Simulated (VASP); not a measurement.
# HfB2 (P6/mmm) in VASP: notebook

HfB2 is run at these levels: PBEsol+D3(BJ), PBE; tasks: elastic constants, vibrations by perturbation theory.

Everything below comes from runs of VASP 6.6.1. Logs are shortened: lines on timing, memory, paths and dates and some standing lists are left out, and cuts for length are marked.

### Step 1. The cell of the first run

Symmetry: P6/mmm, No. 191, hexagonal system. The conventional cell has a = 3.140 Å, b = 3.140 Å, c = 3.480 Å, α = 90.00°, β = 90.00°, γ = 120.00°. Hf (site symmetry 6/mmm) has 12 B at 2.51 Å and 6 Hf at 3.14 Å within 3.3 Å. B (site symmetry -6m2) has 3 B at 1.81 Å within 2.4 Å.

### Step 2. Elastic constants, PBEsol+D3(BJ)

File INCAR:

```
  ALGO = Normal
  EDIFF = 1E-8
  ENCUT = 500
  GGA = PS
  GGA_COMPAT = F
  IBRION = 6
  ISIF = 3
  ISMEAR = -1
  IVDW = 12
  LASPH = T
  LCHARG = F
  LREAL = F
  LWAVE = F
  NBANDS = 15
  NELM = 120
  NFREE = 2
  NSW = 1
  POTIM = 0.015
  PREC = Accurate
  SIGMA = 0.15
```

File KPOINTS:

```
k-points
0
Gamma
  8 8 7
```

File POSCAR:

```
HfB2
1.0
    3.1400000000      0.0000000000      0.0000000000
   -1.5700000000      2.7193197679      0.0000000000
    0.0000000000      0.0000000000      3.4800000000
Hf B
1 2
Direct
    0.0000000000      0.0000000000      0.0000000000
    0.6666666667      0.3333333333      0.5000000000
    0.3333333333      0.6666666667      0.5000000000
```

Potentials or basis: VASP PAW PBE potentials, release 64 (Hf_pv, B).

Launch:

```bash
> cat potpaw_PBE.64/Hf_pv/POTCAR potpaw_PBE.64/B/POTCAR > POTCAR
> mpirun -np 1 vasp_std > vasp.out
```

OUTCAR:

```text
EDIFF = 1E-8
   ENCUT = 500
   GGA = PS
   IBRION = 6
   ISIF = 3
   ISMEAR = -1
   IVDW = 12
   LASPH = T
   LREAL = F
   NELM = 120
   NFREE = 2
   NSW = 1
   POTIM = 0.015
   PREC = Accurate
 IVDW          = 12

 ion  position               nearest neighbor table
   1  0.000  0.000  0.000-   2 2.51   3 2.51   2 2.51   3 2.51   2 2.51   2 2.51   3 2.51   3 2.51
                             2 2.51   2 2.51   3 2.51   3 2.51
   2  0.667  0.333  0.500-   3 1.81   3 1.81   3 1.81   1 2.51   1 2.51   1 2.51   1 2.51   1 2.51
                             1 2.51
   3  0.333  0.667  0.500-   2 1.81   2 1.81   2 1.81   1 2.51   1 2.51   1 2.51   1 2.51   1 2.51
                             1 2.51

  LATTYP: Found a hexagonal cell.
 ALAT       =     3.1400000000
 C/A-ratio  =     1.1082802548

  Lattice vectors:

 A1 = (   3.1400000000,   0.0000000000,   0.0000000000)
 A2 = (  -1.5700000000,   2.7193197679,   0.0000000000)
 A3 = (   0.0000000000,   0.0000000000,   3.4800000000)

Analysis of symmetry for initial positions (statically):
=====================================================================
 Subroutine PRICEL returns:
 Original cell was already a primitive cell.

 Routine SETGRP: Setting up the symmetry group for a
 hexagonal supercell.

 Subroutine GETGRP returns: Found 24 space group operations
 (whereof 24 operations were pure point group operations)
 out of a pool of 24 trial point group operations.

The static configuration has the point symmetry D_6h.

Analysis of symmetry for dynamics (positions and initial velocities):
=====================================================================
 Subroutine PRICEL returns:
 Original cell was already a primitive cell.

 Routine SETGRP: Setting up the symmetry group for a
 hexagonal supercell.

 Subroutine GETGRP returns: Found 24 space group operations
 (whereof 24 operations were pure point group operations)
 out of a pool of 24 trial point group operations.

The dynamic configuration has the point symmetry D_6h.

 Subroutine INISYM returns: Found 24 space group operations
 (whereof 24 operations are pure point group operations),
 and found     1 'primitive' translations

----------------------------------------------------------------------------------------

                                     Primitive cell

  volume of cell :      29.7146

  direct lattice vectors                    reciprocal lattice vectors
     3.140000000  0.000000000  0.000000000     0.318471338  0.183869512  0.000000000
    -1.570000000  2.719319768  0.000000000     0.000000000  0.367739025  0.000000000
     0.000000000  0.000000000  3.480000000     0.000000000  0.000000000  0.287356322

  length of vectors
     3.140000000  3.140000000  3.480000000     0.367739025  0.367739025  0.287356322

  position of ions in fractional coordinates (direct lattice)
     0.000000000  0.000000000  0.000000000
     0.666666667  0.333333333  0.500000000
     0.333333333  0.666666667  0.500000000

  ion indices of the primitive-cell ions
   primitive index   ion index
                 1           1
                 2           2
                 3           3

----------------------------------------------------------------------------------------

 KPOINTS: k-points

Automatic generation of k-mesh.
 Grid dimensions read from file:
 generate k-points for:    8    8    7

 Generating k-lattice:

  Cartesian coordinates                     Fractional coordinates (reciprocal lattice)
     0.039808917  0.022983689  0.000000000     0.125000000  0.000000000  0.000000000
     0.000000000  0.045967378  0.000000000     0.000000000  0.125000000  0.000000000
[... 97 lines left out ...]
--------------------------------------- Ionic step        1  -------------------------------------------

 number of electron      15.9999998 magnetization

 Free energy of the ion-electron system (eV)
  ---------------------------------------------------
  ext. energy  EPLUGINS =         0.00000000
  ---------------------------------------------------
  free energy    TOTEN  =       -27.86443188 eV

  energy without entropy =      -27.84278730  energy(sigma->0) =      -27.85360959

------------------------ aborting loop because EDIFF is reached ----------------------------------------

 Edisp (eV)   -1.03816

 E8    (eV) :    -0.7065
[... 108 lines left out ...]
  FREE ENERGIE OF THE ION-ELECTRON SYSTEM (eV)
  ---------------------------------------------------
  free  energy   TOTEN  =       -28.9164107170 eV

  energy  without entropy=      -28.8949981510  energy(sigma->0) =      -28.90570443

[... ionic steps 4 to 18 ...]

--------------------------------------- Ionic step       19  -------------------------------------------

 number of electron      15.9999998 magnetization

------------------------ aborting loop because EDIFF is reached ----------------------------------------
[... 77 lines left out ...]
--------------------------------------- Ionic step       21  -------------------------------------------

 number of electron      15.9999998 magnetization

 Free energy of the ion-electron system (eV)
  ---------------------------------------------------
  ext. energy  EPLUGINS =         0.00000000
  ---------------------------------------------------
  free energy    TOTEN  =       -27.86336953 eV

  energy without entropy =      -27.84170728  energy(sigma->0) =      -27.85253840

 E-fermi :   7.6107     XC(G=0): -12.6812

 val. band max:        7.4070738988   @ k =  -0.0000   0.1250   0.4286
 cond. band min:       7.7649998927   @ k =   0.3750   0.1250   0.0000
 fundamental gap:      0.3579259939
 Fermi energy:         7.6107227585

 k-point     1 :       0.0000    0.0000    0.0000
  band No.  band energies     occupation
      1     -23.0265      2.00000
      2     -22.5163      2.00000
      3     -22.5163      2.00000
      4      -6.1727      2.00000
      5       4.5019      2.00000
      6       4.6644      2.00000
      7       4.6644      2.00000
      8       4.8095      2.00000
      9      11.5422      0.00000
     10      11.5422      0.00000
     11      12.2170      0.00000
     12      12.2170      0.00000
     13      12.5510      0.00000
     14      12.5510      0.00000
[... 401 lines left out ...]
      2     -23.0614      2.00000
      3     -22.6519      2.00000
      4      -3.1104      2.00000
      5       0.0166      2.00000
      6       3.3307      2.00000
      7       3.4773      2.00000
      8       4.8347      2.00000
      9       9.2912      0.00003
     10      11.5960      0.00000
     11      13.0774      0.00000
     12      13.7017      0.00000
     13      14.1747      0.00000
     14      16.5876      0.00000
     15      19.0613      0.00000

 [... further k-points ...]

------------------------ aborting loop because EDIFF is reached ----------------------------------------

 Edisp (eV)   -1.03816

 E8    (eV) :    -0.7065
[... 26 lines left out ...]
  FREE ENERGIE OF THE ION-ELECTRON SYSTEM (eV)
  ---------------------------------------------------
  free  energy   TOTEN  =       -28.9015332912 eV

  energy  without entropy=      -28.8798710448  energy(sigma->0) =      -28.89070217

 INTERNAL STRAIN TENSORS FROM STRAINED CELLS
 ============================================

 INTERNAL STRAIN TENSOR FOR ION    1 for displacements in x,y,z  (eV/Angst):
          X           Y           Z          XY          YZ          ZX
  --------------------------------------------------------------------------------
  x    -0.00000     0.00000    -0.00000    -0.00000    -0.00000    -0.00000
  y     0.00000     0.00000     0.00000     0.00000     0.00000     0.00000
  z     0.00000     0.00000     0.00000     0.00000     0.00000     0.00000

 INTERNAL STRAIN TENSORS FROM DISPLACED ATOMS
 ============================================

 INTERNAL STRAIN TENSOR FOR ION    1 for displacements in x,y,z  (eV/Angst):
          X           Y           Z          XY          YZ          ZX
  --------------------------------------------------------------------------------
  x     0.00000     0.00000     0.00000     0.00000     0.00000     0.00000
  y     0.00000     0.00000     0.00000     0.00000     0.00000     0.00000
  z     0.00000     0.00000     0.00000     0.00000     0.00000     0.00000

 INTERNAL STRAIN TENSOR FOR ION    3 for displacements in x,y,z  (eV/Angst):
          X           Y           Z          XY          YZ          ZX
  --------------------------------------------------------------------------------
  x     0.00000     0.00000     0.00000     1.06228     0.00000     0.00000
  y     1.06228    -1.06228     0.00000     0.00000     0.00000     0.00000
  z     0.00000     0.00000     0.00000     0.00000    -0.00000     0.00000

 Eigenvectors and eigenvalues of the dynamical matrix
 ----------------------------------------------------

   1 f  =   24.008313 THz   150.848682 2PiTHz  800.831131 cm-1    99.290361 meV
             X         Y         Z           dx          dy          dz
      0.000000  0.000000  0.000000     0.000000    0.000000   -0.000000
      1.570000  0.906440  1.740000    -0.000005    0.707107    0.000000
     -0.000000  1.812880  1.740000     0.000005   -0.707107    0.000000
[... 43 lines left out ...]
   9 f/i=    0.001112 THz     0.006990 2PiTHz    0.037107 cm-1     0.004601 meV
             X         Y         Z           dx          dy          dz
      0.000000  0.000000  0.000000     0.011069    0.944394   -0.000000
      1.570000  0.906440  1.740000     0.002723    0.232360   -0.000000
     -0.000000  1.812880  1.740000     0.002723    0.232360   -0.000000

--------------------------------------------------------------------------------------------------------

 ELASTIC MODULI CONTR FROM IONIC RELAXATION (kBar)
 Direction    XX          YY          ZZ          XY          YZ          ZX
 --------------------------------------------------------------------------------
 XX          -4.7727      4.7727      0.0000     -0.0000     -0.0000      0.0000
 YY           4.7727     -4.7727      0.0000      0.0000      0.0000      0.0000
 ZZ           0.0000      0.0000      0.0000      0.0000      0.0000      0.0000
 XY          -0.0000      0.0000      0.0000     -4.7727      0.0000      0.0000
 YZ          -0.0000      0.0000      0.0000      0.0000     -0.0000      0.0000
 ZX           0.0000      0.0000      0.0000      0.0000      0.0000      0.0000
 --------------------------------------------------------------------------------

 TOTAL ELASTIC MODULI (kBar)
 Direction    XX          YY          ZZ          XY          YZ          ZX
 --------------------------------------------------------------------------------
 XX        5920.7753    572.2766   1212.9916     -0.0000     -0.0000      0.0000
 YY         572.2766   5920.7753   1212.9916      0.0000      0.0000     -0.0000
 ZZ        1212.9916   1212.9916   4383.3771      0.0000      0.0000      0.0000
 XY          -0.0000      0.0000      0.0000   2674.2494      0.0000      0.0000
 YZ          -0.0000      0.0000     -0.0000      0.0000   2634.4813      0.0000
 ZX           0.0000      0.0000      0.0000      0.0000      0.0000   2634.4813
 --------------------------------------------------------------------------------
```

Wall time 6.2 min (1 thread of Intel Xeon Platinum 8259CL at 2.50GHz (Skylake/Cascade Lake), shared host); peak memory 0.25 GiB.

What came out:

- Voigt bulk modulus: 237 GPa
- Highest phonon frequency at Γ: 801 cm⁻¹
- Dispersion energy per atom: -0.346 eV

Phonon frequencies in cm⁻¹ (negative: imaginary):
| q point | frequencies |
| --- | --- |
| (0.000, 0.000, 0.000) | 0 0 0 437 437 461 534 801 801 |

Elastic tensor in Voigt notation (GPa, in the Cartesian axes of the cell as first typed):
```
583  48 111   0   0   0
 48 583 111   0   0   0
111 111 427   0   0   0
  0   0   0 263   0   0
  0   0   0   0 263   0
  0   0   0   0   0 267
```

Clamped-ion elastic tensor (GPa):
```
583  47 111   0   0   0
 47 583 111   0   0   0
111 111 427   0   0   0
  0   0   0 263   0   0
  0   0   0   0 263   0
  0   0   0   0   0 268
```

Note on the elastic constants: the pressures along x, y and z are −9.5, −9.5 and −11.4 GPa, from the first "in kB" line of OUTCAR. By the convention of its IBRION = 6 tables, VASP leaves the pressure out of the nine constants of the upper-left block (C11, C12, …, C33). The slopes of stress against strain, which give the moduli and decide stability, include it. So each of those nine had the mean of the pressures along its two axes added, and the others, such as C44, are unchanged. For a stress that isn't hydrostatic this is approximate, and the constants may still be off by about 1.9 GPa. That makes C11 583 GPa in place of 592, and the Voigt bulk modulus 237 GPa in place of 247. The table in the OUTCAR excerpt is as VASP printed it.

Caveat: the cell is under stress, which shifts elastic constants; three body term missing; the PAW data sets were made with another functional, which shifts forces and pressure a little; spin-orbit coupling is left out, which moves the levels of the heavy elements.

### Step 3. Vibrations by perturbation theory, PBE

File INCAR:

```
PREC = Accurate ; ENCUT = 520
EDIFF = 1E-8 ; ISMEAR = -1
SIGMA = 0.05 ; LREAL = False
LASPH = True ; NELM = 80
ALGO = Normal ; ISIF = 2
LWAVE = False ; LCHARG = False
GGA = PE ; IBRION = 8
NSW = 1
```

File KPOINTS:

```
Automatic mesh
0
Gamma
  7 7 6
```

POSCAR is that of step 2.

Potentials or basis: VASP PAW PBE potentials, release 64 (Hf_pv, B).

Launch:

```bash
> cat potpaw_PBE.64/Hf_pv/POTCAR potpaw_PBE.64/B/POTCAR > POTCAR
> mpirun -np 1 vasp_std > vasp.out
```

OUTCAR:

```text
PREC = Accurate
   ENCUT = 520
   EDIFF = 1E-8
   ISMEAR = -1
   LREAL = False
   LASPH = True
   NELM = 80
   ISIF = 2
   GGA = PE
   IBRION = 8
   NSW = 1

 ion  position               nearest neighbor table
   1  0.000  0.000  0.000-   2 2.51   3 2.51   2 2.51   3 2.51   2 2.51   2 2.51   3 2.51   3 2.51
                             2 2.51   2 2.51   3 2.51   3 2.51
   2  0.667  0.333  0.500-   3 1.81   3 1.81   3 1.81   1 2.51   1 2.51   1 2.51   1 2.51   1 2.51
                             1 2.51
   3  0.333  0.667  0.500-   2 1.81   2 1.81   2 1.81   1 2.51   1 2.51   1 2.51   1 2.51   1 2.51
                             1 2.51

  LATTYP: Found a hexagonal cell.
 ALAT       =     3.1400000000
 C/A-ratio  =     1.1082802548

  Lattice vectors:

 A1 = (   3.1400000000,   0.0000000000,   0.0000000000)
 A2 = (  -1.5700000000,   2.7193197679,   0.0000000000)
[... 620 lines left out ...]
  x     0.00000     0.00000     0.00000     2.43468     0.00000     0.00000
  y     2.43468    -2.43468     0.00000     0.00000     0.00000     0.00000
  z     0.00000     0.00000     0.00000     0.00000    -0.00000     0.00000

 SECOND DERIVATIVES (NOT SYMMETRIZED)
 ------------------------------------
               1X          1Y          1Z          2X          2Y          2Z          3X          3Y          3Z
  1X   -13.616755    0.000000    0.000000    6.808377    0.000000    0.000000    6.808377    0.000000    0.000000
  1Y     0.000000  -13.616755    0.000000    0.000000    6.808377    0.000000    0.000000    6.808377    0.000000
  1Z     0.000000    0.000000  -15.234944    0.000000    0.000000    7.617472    0.000000    0.000000    7.617472
  2X     6.808149    0.000000    0.000000  -15.735083   -0.000000    0.000000    8.926934   -0.000000    0.000000
  2Y    -0.000000    6.808149    0.000000    0.000000  -15.735083    0.000000    0.000000    8.926934    0.000000
  2Z     0.000000   -0.000000    7.619416    0.000000   -0.000000   -9.095315   -0.000000    0.000000    1.475900
  3X     6.808149    0.000000    0.000000    8.926934   -0.000000    0.000000  -15.735083   -0.000000    0.000000
  3Y    -0.000000    6.808149    0.000000    0.000000    8.926934    0.000000    0.000000  -15.735083    0.000000
  3Z     0.000000   -0.000000    7.619416   -0.000000    0.000000    1.475900    0.000000   -0.000000   -9.095315

 Eigenvectors and eigenvalues of the dynamical matrix
 ----------------------------------------------------

   1 f  =   23.611963 THz   148.358338 2PiTHz  787.610300 cm-1    97.651188 meV
             X         Y         Z           dx          dy          dz
      0.000000  0.000000  0.000000    -0.000000    0.000000    0.000000
      1.570000  0.906440  1.740000    -0.000001   -0.707107    0.000000
     -0.000000  1.812880  1.740000     0.000001    0.707107    0.000000
[... 43 lines left out ...]
   9 f/i=    0.000550 THz     0.003458 2PiTHz    0.018356 cm-1     0.002276 meV
             X         Y         Z           dx          dy          dz
      0.000000  0.000000  0.000000    -0.000000   -0.000000   -0.944444
      1.570000  0.906440  1.740000    -0.000000   -0.000000   -0.232406
     -0.000000  1.812880  1.740000    -0.000000   -0.000000   -0.232406

--------------------------------------------------------------------------------------------------------

 ELASTIC MODULI CONTR FROM IONIC RELAXATION (kBar)
 Direction    XX          YY          ZZ          XY          YZ          ZX
 --------------------------------------------------------------------------------
 XX         -25.9196     25.9196      0.0000     -0.0000      0.0000      0.0000
 YY          25.9196    -25.9196      0.0000      0.0000     -0.0000      0.0000
 ZZ           0.0000      0.0000      0.0000      0.0000      0.0000      0.0000
 XY          -0.0000      0.0000      0.0000    -25.9196     -0.0000      0.0000
 YZ           0.0000     -0.0000      0.0000     -0.0000     -0.0000      0.0000
 ZX           0.0000      0.0000      0.0000      0.0000      0.0000      0.0000
 --------------------------------------------------------------------------------
```

OSZICAR:

```text
N       E                     dE             d eps       ncg     rms          rms(c)
DAV:   1     0.305327887411E+02    0.30533E+02   -0.82981E+03   768   0.126E+03
[... 96 lines left out ...]
RMM:   7    -0.457284662364E-01    0.17478E-04   -0.53657E-07  1528   0.426E-03    0.117E-03
RMM:   8    -0.457284137081E-01    0.52528E-07   -0.53545E-08  1712   0.133E-03    0.341E-04
RMM:   9    -0.457283981279E-01    0.15580E-07   -0.67683E-09  1704   0.287E-04    0.172E-04
RMM:  10    -0.457286657375E-01   -0.26761E-06    0.30363E-08  1751   0.956E-05    0.562E-05
RMM:  11    -0.457285318684E-01    0.13387E-06   -0.65933E-09  1679   0.763E-05    0.976E-06
RMM:  12    -0.457285465272E-01   -0.14659E-07   -0.10437E-08  1707   0.484E-05    0.110E-06
RMM:  13    -0.457285403043E-01    0.62229E-08   -0.95289E-09  1378   0.446E-05    0.469E-07
 Linear response finished
```

Run time: 2 min. Hardware: 1 thread of Intel Xeon Platinum 8488C (Sapphire Rapids), shared host; peak memory 0.24 GiB.

Results:

- Highest phonon frequency at Γ: 788 cm⁻¹

Phonon frequencies in cm⁻¹ (negative: imaginary):
```
              q point                    frequencies
(0.000, 0.000, 0.000)  0 0 0 438 438 464 516 788 788
```

Caveat: the cell stands under pressure or tension, which shifts response properties; spin-orbit coupling is left out, which moves the levels of the heavy elements.
